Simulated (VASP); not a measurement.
# As in VASP: single point with r2SCAN+rVV10

Aim: the single point of As with r2SCAN+rVV10.

Everything below comes from runs of VASP 6.6.1. Logs are shortened: lines on timing, memory, paths and dates and some standing lists are left out, and cuts for length are marked.

## 1. The cell of the first run

The cell holds a slab with vacuum, 6 atoms: a = 6.160 Å, b = 6.160 Å, c = 19.600 Å, α = 90.00°, β = 90.00°, γ = 120.00°.

## 2. Single point, r2SCAN+rVV10

POSCAR

```
As
1.0
    6.1603529746      0.0000000000      0.0000000000
   -3.0801764873      5.3350221723      0.0000000000
    0.0000000000      0.0000000000     19.6000000000
As
6
Direct
    0.5000000000      0.3333330000      0.5583006928
    0.1652746054      0.6662082624      0.5582895046
    0.8324822165      0.9985724297      0.5582917888
    0.1664593912     -0.0001355592      0.6284025922
    0.8325715549      0.3321731218      0.6283813942
    0.4987590547      0.6660989345      0.6283890087
```

INCAR.step1

```
SYSTEM = As
PREC = Accurate ; ENCUT = 440
ISMEAR = 0 ; SIGMA = 0.04
LREAL = .False. ; LASPH = .True.
NELM = 120 ; LDIPOL = .True.
IDIPOL = 3 ; DIPOL = 0.5 0.5 0.593
NBANDS = 24 ; GGA = PE
ALGO = Normal ; EDIFF = 1E-5
LWAVE = .True. ; LCHARG = .False.
GGA_COMPAT = .False. ; NELMDL = -8
```

INCAR.step2

```
SYSTEM = As
PREC = Accurate ; ENCUT = 440
EDIFF = 1E-6 ; ISMEAR = 0
SIGMA = 0.04 ; LREAL = .False.
LASPH = .True. ; NELM = 120
ALGO = Normal ; ISIF = 2
LWAVE = .False. ; LCHARG = .False.
LDIPOL = .True. ; IDIPOL = 3
DIPOL = 0.5 0.5 0.593 ; METAGGA = R2SCAN
LMIXTAU = .True. ; LUSE_VDW = .True.
IVDW_NL = 2 ; BPARAM = 11.95
CPARAM = 0.0093 ; NBANDS = 24
ISTART = 1 ; GGA_COMPAT = .False.
```

KPOINTS

```
regular mesh
0
Gamma
  6 6 1
  0 0 0
```

Potentials or basis: VASP PAW PBE potentials, release 64 (As).

Launch:

```console
> cat potpaw_PBE.64/As/POTCAR > POTCAR
> cp INCAR.step1 INCAR
> mpirun -np 1 vasp_std > vasp.out
> cp INCAR.step2 INCAR
> mpirun -np 1 vasp_std > vasp.out
```

OUTCAR:

```text
SYSTEM = As
   PREC = Accurate
   ENCUT = 440
   EDIFF = 1E-6
   ISMEAR = 0
   LREAL = .False.
   LASPH = .True.
   NELM = 120
   ISIF = 2
   METAGGA = R2SCAN
   IVDW_NL = 2
   BPARAM = 11.95
   ISTART = 1

 ion  position               nearest neighbor table
   1  0.500  0.333  0.558-   5 2.47   6 2.47   4 2.47
   2  0.165  0.666  0.558-   4 2.47   5 2.47   6 2.47
   3  0.832  0.999  0.558-   6 2.47   4 2.47   5 2.47
   4  0.166  1.000  0.628-   2 2.47   3 2.47   1 2.47
   5  0.833  0.332  0.628-   1 2.47   2 2.47   3 2.47
   6  0.499  0.666  0.628-   3 2.47   1 2.47   2 2.47

  LATTYP: Found a hexagonal cell.
 ALAT       =     6.1603529746
 C/A-ratio  =     3.1816358707

  Lattice vectors:

 A1 = (   6.1603529746,   0.0000000000,   0.0000000000)
 A2 = (  -3.0801764873,   5.3350221723,   0.0000000000)
 A3 = (   0.0000000000,   0.0000000000,  19.6000000000)

Analysis of symmetry for initial positions (statically):
=====================================================================
 Subroutine PRICEL returns:
 Original cell was already a primitive cell.

 Routine SETGRP: Setting up the symmetry group for a
 hexagonal supercell.

 Subroutine GETGRP returns: Found  1 space group operations
 (whereof  1 operations were pure point group operations)
 out of a pool of 24 trial point group operations.

The static configuration has the point symmetry C_1 .

Analysis of symmetry for dynamics (positions and initial velocities):
=====================================================================
 Subroutine PRICEL returns:
 Original cell was already a primitive cell.

 Routine SETGRP: Setting up the symmetry group for a
 hexagonal supercell.

 Subroutine GETGRP returns: Found  1 space group operations
 (whereof  1 operations were pure point group operations)
 out of a pool of 24 trial point group operations.

The dynamic configuration has the point symmetry C_1 .

 Subroutine INISYM returns: Found  1 space group operations
 (whereof  1 operations are pure point group operations),
 and found     1 'primitive' translations

----------------------------------------------------------------------------------------

                                     Primitive cell

  volume of cell :     644.1661

  direct lattice vectors                    reciprocal lattice vectors
     6.160352975  0.000000000  0.000000000     0.162328361  0.093720323  0.000000000
    -3.080176487  5.335022172  0.000000000     0.000000000  0.187440646  0.000000000
     0.000000000  0.000000000 19.600000000     0.000000000  0.000000000  0.051020408

  length of vectors
     6.160352975  6.160352975 19.600000000     0.187440646  0.187440646  0.051020408

  position of ions in fractional coordinates (direct lattice)
     0.500000000  0.333333000  0.558300693
     0.165274605  0.666208262  0.558289505
     0.832482216  0.998572430  0.558291789
     0.166459391  0.999864441  0.628402592
     0.832571555  0.332173122  0.628381394
     0.498759055  0.666098934  0.628389009

  ion indices of the primitive-cell ions
   primitive index   ion index
                 1           1
                 2           2
                 3           3
                 4           4
                 5           5
                 6           6

----------------------------------------------------------------------------------------

 KPOINTS: regular mesh

Automatic generation of k-mesh.
 Grid dimensions read from file:
 generate k-points for:    6    6    1

 Generating k-lattice:

  Cartesian coordinates                     Fractional coordinates (reciprocal lattice)
     0.027054727  0.015620054  0.000000000     0.166666667  0.000000000  0.000000000
     0.000000000  0.031240108  0.000000000     0.000000000  0.166666667  0.000000000
     0.000000000  0.000000000  0.051020408     0.000000000  0.000000000  1.000000000

  Length of vectors
     0.031240108  0.031240108  0.051020408

  Shift w.r.t. Gamma in fractional coordinates (k-lattice)
     0.000000000  0.000000000  0.000000000

 Subroutine IBZKPT returns following result:
 ===========================================

 Found     20 irreducible k-points:

 Following reciprocal coordinates:
            Coordinates               Weight
  0.000000  0.000000  0.000000      1.000000
  0.166667 -0.000000  0.000000      2.000000
  0.000000  0.166667  0.000000      2.000000
 -0.166667  0.166667  0.000000      2.000000
  0.333333  0.000000  0.000000      2.000000
  0.000000  0.333333  0.000000      2.000000
[... 12 lines left out ...]
  0.500000 -0.166667  0.000000      2.000000
  0.333333  0.333333  0.000000      2.000000
   k-points           NKPTS =     20   k-points in BZ     NKDIM =     20   number of bands    NBANDS=     24
   number of dos      NEDOS =    301   number of ions     NIONS =      6
   total plane-waves  NPLWV = 246960
   dimension x,y,z NGX =    42 NGY =   42 NGZ =  140
   dimension x,y,z NGXF=    84 NGYF=   84 NGZF=  280
   ions per type =               6
   NGX,Y,Z   is equivalent  to a cutoff of  11.33, 11.33, 11.87 a.u.
   NGXF,Y,Z  is equivalent  to a cutoff of  22.67, 22.67, 23.75 a.u.
 SYSTEM =  As
   PREC   = accura    normal or accurate (medium, high low for compatibility)
   ISTART =      1    job   : 0-new  1-cont  2-samecut
   ICHARG =      0    charge: 1-file 2-atom 10-const
   ISPIN  =      1    spin polarized calculation?
   LNONCOLLINEAR =      F non collinear calculations
   LSORBIT =      F    spin-orbit coupling
   LASPH  =      T    aspherical Exc in radial PAW
   ENCUT  =  440.0 eV  32.34 Ry    5.69 a.u.  10.54 10.54 33.52*2*pi/ulx,y,z
   NELM   =    120;   NELMIN=  2; NELMDL=  0     # of ELM steps
   EDIFF  = 0.1E-05   stopping-criterion for ELM
   LREAL  =      F    real-space projection
   EDIFFG = 0.1E-04   stopping-criterion for IOM
   NSW    =      0    number of steps for IOM
   IBRION =     -1    ionic relax: 0-MD 1-quasi-New 2-CG
   NFREE  =      0    steps in history (QN), initial steepest desc. (CG)
   ISIF   =      2    stress and relaxation
   ISYM   =      2    0-nonsym 1-usesym 2-fastsym
   POTIM  = 0.5000    time-step for ionic-motion
   TEBEG  =    0.0;   TEEND  =   0.0 temperature during run
   PSTRESS=    0.0 pullay stress
   NELECT =      30.0000    total number of electrons
   NUPDOWN=      -1.0000    fix difference up-down
   EMIN   =  10.00;   EMAX   =-10.00  energy-range for DOS
   EFERMI =   0.00;   METHOD = LEGACY
   ISMEAR =     0;   SIGMA  =   0.04  broadening in eV -4-tet -1-fermi 0-gaus
   EFERMI_NEDOS =   21; number of points for ismear=-14 and -15
   IALGO  =     38    algorithm
   IMIX   =      4    mixing-type and parameters
     AMIX     =   0.40;   BMIX     =  1.00
     AMIX_MAG =   1.60;   BMIX_MAG =  1.00
  volume/ion in A,a.u.               =     107.36       724.51
  Fermi-wavevector in a.u.,A,eV,Ry     =   0.589001  1.113050  4.720161  0.346922
  Thomas-Fermi vector in A             =   1.636484
   LORBIT       =      0    0 simple, 1 ext, 2 COOP (PROOUT), +10 PAW based schemes
   METAGGA = R2SCAN    functional components
   LHFCALC =     F    Hartree Fock is set to
   AEXX    =    0.0000 exact exchange contribution
   IVDW_NL    =     2    kernel type
   BPARAM     =11.9500
   IVDW    =     0    specifies the selected vdW correction
   LEPSILON=     F    determine dielectric tensor
   LRPA    =     F    only Hartree local field effects (RPA)
 non-spin polarized calculation
 Gauss-broadening in eV      SIGMA  =   0.04
  energy-cutoff  :      440.00
  volume of cell :      644.17
 maximum number of plane-waves:     13547
   NGX = 21   NGY = 21   NGZ = 67

 dipolmoment           0.000000      0.000000      0.000001 electrons x Angstroem

 number of electron      30.0000007 magnetization

 dipolmoment           0.000000      0.000000     -0.000001 electrons x Angstroem

 Free energy of the ion-electron system (eV)
  ---------------------------------------------------
  ext. energy  EPLUGINS =         0.00000000
  ---------------------------------------------------
  free energy    TOTEN  =       -86.98810337 eV

  energy without entropy =      -86.98810337  energy(sigma->0) =      -86.98810337

 E-fermi :  -3.4822     XC(G=0):  -2.6227

 val. band max:       -3.7043190691   @ k =   0.0000   0.0000   0.0000
 cond. band min:      -1.7868766408   @ k =   0.3333   0.3333   0.0000
 fundamental gap:      1.9174424284
 Fermi energy:        -3.4821679287

 k-point     1 :       0.0000    0.0000    0.0000
  band No.  band energies     occupation
      1     -18.0255      2.00000
      2     -14.1132      2.00000
      3     -14.1128      2.00000
      4     -14.1038      2.00000
      5     -14.1034      2.00000
      6     -11.0583      2.00000
[... 16 lines left out ...]
     23       1.4155      0.00000
     24       1.4162      0.00000

 k-point     2 :       0.1667   -0.0000    0.0000
  band No.  band energies     occupation
      1     -17.8910      2.00000
      2     -15.0196      2.00000
      3     -14.7828      2.00000
      4     -13.5057      2.00000
      5     -13.2167      2.00000
      6     -11.0296      2.00000
[... 16 lines left out ...]
     23       1.1232      0.00000
     24       1.7640      0.00000

 k-point     3 :       0.0000    0.1667    0.0000
  band No.  band energies     occupation
      1     -17.8910      2.00000
      2     -15.0196      2.00000
      3     -14.7829      2.00000
      4     -13.5055      2.00000
      5     -13.2168      2.00000
      6     -11.0296      2.00000
[... 16 lines left out ...]
     23       1.1233      0.00000
     24       1.7640      0.00000
[... 406 lines left out ...]
 k-point    19 :       0.5000   -0.1667    0.0000
  band No.  band energies     occupation
      1     -17.1025      2.00000
      2     -16.3572      2.00000
      3     -15.7274      2.00000
      4     -12.7240      2.00000
      5     -11.9035      2.00000
      6     -11.2219      2.00000
[... 16 lines left out ...]
     23       1.1759      0.00000
     24       1.3332      0.00000

 k-point    20 :       0.3333    0.3333    0.0000
  band No.  band energies     occupation
      1     -16.4870      2.00000
      2     -16.4845      2.00000
      3     -16.4808      2.00000
      4     -11.8329      2.00000
      5     -11.8302      2.00000
      6     -11.8285      2.00000
[... 16 lines left out ...]
     23       1.3077      0.00000
     24       1.3089      0.00000

------------------------ aborting loop because EDIFF is reached ----------------------------------------

 vacuum level on the upper side and lower side of the slab       (xc-potential included)        -0.004         0.025

  FORCE on cell =-STRESS in cart. coord.  units (eV):
  Direction    XX          YY          ZZ          XY          YZ          ZX
  --------------------------------------------------------------------------------------
  -------------------------------------------------------------------------------------
  Total        0.3719057      0.3728295      0.2916462      0.0004196     -0.0014381     -0.0016016
  in kB        0.9250082      0.9273057      0.7253858      0.0010437     -0.0035769     -0.0039834
  external PRESSURE =       0.8592332 kB  Pullay stress =       0.0000000 kB

 VOLUME and BASIS-vectors are now :
 -----------------------------------------------------------------------------
  energy-cutoff  :      440.00
  volume of cell :      644.17
      direct lattice vectors                 reciprocal lattice vectors
     6.160352975  0.000000000  0.000000000     0.162328361  0.093720323  0.000000000
    -3.080176487  5.335022172  0.000000000     0.000000000  0.187440646  0.000000000
     0.000000000  0.000000000 19.600000000     0.000000000  0.000000000  0.051020408

 POSITION                                       TOTAL-FORCE (eV/Angst)
 -----------------------------------------------------------------------------------
      2.05345      1.77834     10.94269        -0.019912     -0.019107     -0.080354
     -1.03389      3.55424     10.94247         0.028331     -0.008365     -0.079871
      2.05260      5.32741     10.94252        -0.007314      0.028445     -0.079982
     -2.05431      5.33430     12.31669        -0.009944     -0.005588      0.080153
      4.10578      1.77215     12.31628        -0.000345      0.010693      0.080143
      1.02083      3.55365     12.31642         0.009184     -0.006079      0.079911
 -----------------------------------------------------------------------------------
    total drift:                                0.000235      0.000274      0.000131

  FREE ENERGIE OF THE ION-ELECTRON SYSTEM (eV)
  ---------------------------------------------------
  free  energy   TOTEN  =       -86.9881033735 eV

  energy  without entropy=      -86.9881033735  energy(sigma->0) =      -86.98810337

 vacuum level on the upper side and lower side of the slab         1.978         2.005
```

It took 20 min on 1 thread of Oxide Virtual Turin-like, shared host; peak memory 1.4 GiB.

Results:

```
Free energy            : -86.9881 eV
Largest force          : 0.085 eV/Å
Band gap on the k mesh : 1.92 eV
```

Forces on the atoms (eV/Å):
```
As  -0.020 -0.019 -0.080
As   0.028 -0.008 -0.080
As  -0.007  0.028 -0.080
As  -0.010 -0.006  0.080
As   0.000  0.011  0.080
As   0.009 -0.006  0.080
```

Levels at points of the mesh, in eV from the valence-band top:
| k point | band 12 | band 13 | band 14 | band 15 | band 16 | band 17 | band 18 | band 19 |
| --- | --- | --- | --- | --- | --- | --- | --- | --- |
| (0.00, 0.00, 0.00) | -2.07 | -0.56 | 0.00 | 0.00 | 2.27 | 2.28 | 2.57 | 3.84 |
| (0.50, 0.00, 0.00) | -2.06 | -1.61 | -0.38 | -0.38 | 2.30 | 3.18 | 3.19 | 3.51 |
| (0.00, 0.50, 0.00) | -2.06 | -1.61 | -0.38 | -0.38 | 2.30 | 3.18 | 3.19 | 3.51 |
| (0.50, 0.50, 0.00) | -2.06 | -1.61 | -0.38 | -0.38 | 2.30 | 3.18 | 3.19 | 3.51 |

Caveat: the PAW data sets were made with another functional, which shifts forces and pressure a little.
